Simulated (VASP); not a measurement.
# As in VASP: single point with r2SCAN+rVV10

Aim: the single point of As with r2SCAN+rVV10.

All numbers are computed with VASP 6.6.1; they aren't measurements. Logs are shortened: lines on timing, memory, paths and dates and some standing lists are left out, and cuts for length are marked.

## 1. The cell of the first run

The cell holds a sheet with vacuum, 2 atoms: a = 3.560 Å, b = 3.560 Å, c = 26.600 Å, α = 90.00°, β = 90.00°, γ = 120.00°.

## 2. Single point, r2SCAN+rVV10

The input, POSCAR:

```
As
1.0
    3.5595565486      0.0000000000      0.0000000000
   -1.7797782743      3.0826663973      0.0000000000
    0.0000000000      0.0000000000     26.6000000028
As
2
Direct
    0.3333333333      0.6666666667      0.2636903858
    0.6666666667      0.3333333333      0.3152569825
```

The input, INCAR.step1:

```
SYSTEM = As
PREC     = Accurate       ! precision mode
ENCUT    = 440            ! plane-wave cutoff, eV
ISMEAR   = 0              ! smearing method
SIGMA    = 0.03           ! smearing width, eV
LREAL    = .False.        ! projectors in reciprocal space
LASPH    = .True.         ! aspherical terms in the spheres
NELM     = 120            ! most SCF steps
LDIPOL   = .True.       
IDIPOL   = 3            
DIPOL    = 0.5 0.5 0.289
NBANDS   = 12             ! bands
GGA      = PE             ! functional
ALGO     = Normal         ! electronic algorithm
EDIFF    = 1E-5           ! SCF threshold, eV
LWAVE    = .True.         ! write WAVECAR
LCHARG   = .False.        ! write CHGCAR
GGA_COMPAT= .False.      
NELMDL   = -8
```

The input, INCAR.step2:

```
SYSTEM = As
PREC     = Accurate       ! precision mode
ENCUT    = 440            ! plane-wave cutoff, eV
EDIFF    = 1E-6           ! SCF threshold, eV
ISMEAR   = 0              ! smearing method
SIGMA    = 0.03           ! smearing width, eV
LREAL    = .False.        ! projectors in reciprocal space
LASPH    = .True.         ! aspherical terms in the spheres
NELM     = 120            ! most SCF steps
ALGO     = Normal         ! electronic algorithm
ISIF     = 2              ! what is computed and relaxed
LWAVE    = .False.        ! write WAVECAR
LCHARG   = .False.        ! write CHGCAR
LDIPOL   = .True.       
IDIPOL   = 3            
DIPOL    = 0.5 0.5 0.289
METAGGA  = R2SCAN         ! meta-GGA
LMIXTAU  = .True.       
LUSE_VDW = .True.       
IVDW_NL  = 2            
BPARAM   = 11.95        
CPARAM   = 0.0093       
NBANDS   = 12             ! bands
ISTART   = 1            
GGA_COMPAT= .False.
```

The input, KPOINTS:

```
regular mesh
0
Gamma
  12 12 1
  0 0 0
```

Potentials or basis: VASP PAW PBE potentials, release 64 (As).

Command:

```sh
$ cat potpaw_PBE.64/As/POTCAR > POTCAR
$ cp INCAR.step1 INCAR
$ mpirun -np 1 vasp_std > vasp.out
$ cp INCAR.step2 INCAR
$ mpirun -np 1 vasp_std > vasp.out
```

OUTCAR:

```text
SYSTEM = As
   PREC = Accurate
   ENCUT = 440
   EDIFF = 1E-6
   ISMEAR = 0
   LREAL = .False.
   LASPH = .True.
   NELM = 120
   ISIF = 2
   METAGGA = R2SCAN
   IVDW_NL = 2
   BPARAM = 11.95
   ISTART = 1

 ion  position               nearest neighbor table
   1  0.333  0.667  0.264-   2 2.47   2 2.47   2 2.47
   2  0.667  0.333  0.315-   1 2.47   1 2.47   1 2.47

  LATTYP: Found a hexagonal cell.
 ALAT       =     3.5595565486
 C/A-ratio  =     7.4728409676

  Lattice vectors:

 A1 = (   3.5595565486,   0.0000000000,   0.0000000000)
 A2 = (  -1.7797782743,   3.0826663973,   0.0000000000)
 A3 = (   0.0000000000,   0.0000000000,  26.6000000028)

Analysis of symmetry for initial positions (statically):
=====================================================================
 Subroutine PRICEL returns:
 Original cell was already a primitive cell.

 Routine SETGRP: Setting up the symmetry group for a
 hexagonal supercell.

 Subroutine GETGRP returns: Found 12 space group operations
 (whereof  6 operations were pure point group operations)
 out of a pool of 24 trial point group operations.

The static configuration has the point symmetry C_3v.
 The point group associated with its full space group is D_3d.

Analysis of symmetry for dynamics (positions and initial velocities):
=====================================================================
 Subroutine PRICEL returns:
 Original cell was already a primitive cell.

 Routine SETGRP: Setting up the symmetry group for a
 hexagonal supercell.

 Subroutine GETGRP returns: Found 12 space group operations
 (whereof  6 operations were pure point group operations)
 out of a pool of 24 trial point group operations.

The dynamic configuration has the point symmetry C_3v.
 The point group associated with its full space group is D_3d.

 Subroutine INISYM returns: Found 12 space group operations
 (whereof  6 operations are pure point group operations),
 and found     1 'primitive' translations

----------------------------------------------------------------------------------------

                                     Primitive cell

  volume of cell :     291.8798

  direct lattice vectors                    reciprocal lattice vectors
     3.559556549  0.000000000  0.000000000     0.280933871  0.162197246  0.000000000
[... 93 lines left out ...]
   EMIN   =  10.00;   EMAX   =-10.00  energy-range for DOS
   EFERMI =   0.00;   METHOD = LEGACY
   ISMEAR =     0;   SIGMA  =   0.03  broadening in eV -4-tet -1-fermi 0-gaus
   EFERMI_NEDOS =   21; number of points for ismear=-14 and -15
   IALGO  =     38    algorithm
   IMIX   =      4    mixing-type and parameters
     AMIX     =   0.40;   BMIX     =  1.00
     AMIX_MAG =   1.60;   BMIX_MAG =  1.00
  volume/ion in A,a.u.               =     145.94       984.85
  Fermi-wavevector in a.u.,A,eV,Ry     =   0.531708  1.004783  3.846554  0.282714
  Thomas-Fermi vector in A             =   1.554858
   LORBIT       =      0    0 simple, 1 ext, 2 COOP (PROOUT), +10 PAW based schemes
   METAGGA = R2SCAN    functional components
   LHFCALC =     F    Hartree Fock is set to
   AEXX    =    0.0000 exact exchange contribution
   IVDW_NL    =     2    kernel type
   BPARAM     =11.9500
   IVDW    =     0    specifies the selected vdW correction
   LEPSILON=     F    determine dielectric tensor
   LRPA    =     F    only Hartree local field effects (RPA)
 non-spin polarized calculation
 Gauss-broadening in eV      SIGMA  =   0.03
  energy-cutoff  :      440.00
  volume of cell :      291.88
 maximum number of plane-waves:      6180
   NGX = 13   NGY = 13   NGZ = 91

 number of electron      10.0000000 magnetization

 dipolmoment           0.000000      0.000000      0.000002 electrons x Angstroem

 Free energy of the ion-electron system (eV)
  ---------------------------------------------------
  ext. energy  EPLUGINS =         0.00000000
  ---------------------------------------------------
  free energy    TOTEN  =       -28.99568564 eV

  energy without entropy =      -28.99568564  energy(sigma->0) =      -28.99568564

 E-fermi :  -4.0474     XC(G=0):  -1.9283

 val. band max:       -4.2449369415   @ k =   0.0000   0.0000   0.0000
 cond. band min:      -2.3069753132   @ k =   0.3333   0.0000   0.0000
 fundamental gap:      1.9379616283
 Fermi energy:        -4.0474307968

 k-point     1 :       0.0000    0.0000    0.0000
  band No.  band energies     occupation
      1     -18.5454      2.00000
      2     -11.5727      2.00000
      3      -4.7733      2.00000
      4      -4.2449      2.00000
      5      -4.2449      2.00000
      6      -1.6861      0.00000
      7      -0.3956      0.00000
      8      -0.3956      0.00000
      9       1.2271      0.00000
     10       1.4294      0.00000
     11       1.7795      0.00000
     12       2.0360      0.00000
[... 256 lines left out ...]
 k-point    19 :       0.3333    0.3333    0.0000
  band No.  band energies     occupation
      1     -14.6363      2.00000
      2     -14.6363      2.00000
      3      -8.9405      2.00000
      4      -6.2924      2.00000
      5      -6.2924      2.00000
      6      -1.9453      0.00000
      7       0.8925      0.00000
      8       0.8925      0.00000
      9       4.5588      0.00000
     10       5.5052      0.00000
     11       5.5055      0.00000
     12       6.2463      0.00000

------------------------ aborting loop because EDIFF is reached ----------------------------------------

 vacuum level on the upper side and lower side of the slab       (xc-potential included)         0.059         0.058

  FORCE on cell =-STRESS in cart. coord.  units (eV):
  Direction    XX          YY          ZZ          XY          YZ          ZX
  --------------------------------------------------------------------------------------
  -------------------------------------------------------------------------------------
  Total        0.0937492      0.0937492      0.1242356     -0.0000000      0.0000000      0.0000000
  in kB        0.5146051      0.5146051      0.6819503     -0.0000000      0.0000000      0.0000000
  external PRESSURE =       0.5703868 kB  Pullay stress =       0.0000000 kB

 VOLUME and BASIS-vectors are now :
 -----------------------------------------------------------------------------
  energy-cutoff  :      440.00
  volume of cell :      291.88
      direct lattice vectors                 reciprocal lattice vectors
     3.559556549  0.000000000  0.000000000     0.280933871  0.162197246  0.000000000
    -1.779778274  3.082666397  0.000000000     0.000000000  0.324394492  0.000000000
     0.000000000  0.000000000 26.600000003     0.000000000  0.000000000  0.037593985

 POSITION                                       TOTAL-FORCE (eV/Angst)
 -----------------------------------------------------------------------------------
     -0.00000      2.05511      7.01416         0.000000     -0.000000     -0.100319
      1.77978      1.02756      8.38584        -0.000000      0.000000      0.100319
 -----------------------------------------------------------------------------------
    total drift:                               -0.000000     -0.000000      0.000047

  FREE ENERGIE OF THE ION-ELECTRON SYSTEM (eV)
  ---------------------------------------------------
  free  energy   TOTEN  =       -28.9956856391 eV

  energy  without entropy=      -28.9956856391  energy(sigma->0) =      -28.99568564

 vacuum level on the upper side and lower side of the slab         1.516         1.518
```

OSZICAR.step1:

```text
N       E                     dE             d eps       ncg     rms          rms(c)
DAV:   1     0.593373753353E+02    0.59337E+02   -0.24801E+03   456   0.456E+02
DAV:   2    -0.372611536771E+01   -0.63063E+02   -0.57451E+02   748   0.883E+01
DAV:   3    -0.931271574884E+01   -0.55866E+01   -0.55708E+01   644   0.349E+01
[... 12 lines left out ...]
DAV:  16    -0.931536838509E+01   -0.24306E-04   -0.14607E-06   616   0.482E-03    0.140E-03
DAV:  17    -0.931540401920E+01   -0.35634E-04   -0.17533E-06   592   0.416E-03    0.102E-03
DAV:  18    -0.931541629836E+01   -0.12279E-04   -0.19494E-07   496   0.110E-03    0.398E-04
DAV:  19    -0.931542640410E+01   -0.10106E-04   -0.51773E-07   552   0.162E-03    0.425E-04
DAV:  20    -0.931543290381E+01   -0.64997E-05   -0.24388E-07   476   0.986E-04
   1 F= -.93154329E+01 E0= -.93154329E+01  d E =-.980546E-22
```

Wall time 5.7 min (1 thread of Intel Xeon (Emerald Rapids), shared host); peak memory 0.75 GiB.

What came out:

| Property | Result |
| --- | --- |
| Free energy | -28.9957 eV |
| Largest force | 0.100 eV/Å |
| Band gap on the k mesh | 1.94 eV (least direct gap 2.45 eV) |

Forces on the atoms (eV/Å):
```
As   0.000  0.000 -0.100
As   0.000  0.000  0.100
```

Caveat: the PAW data sets were made with another functional, which shifts forces and pressure a little.
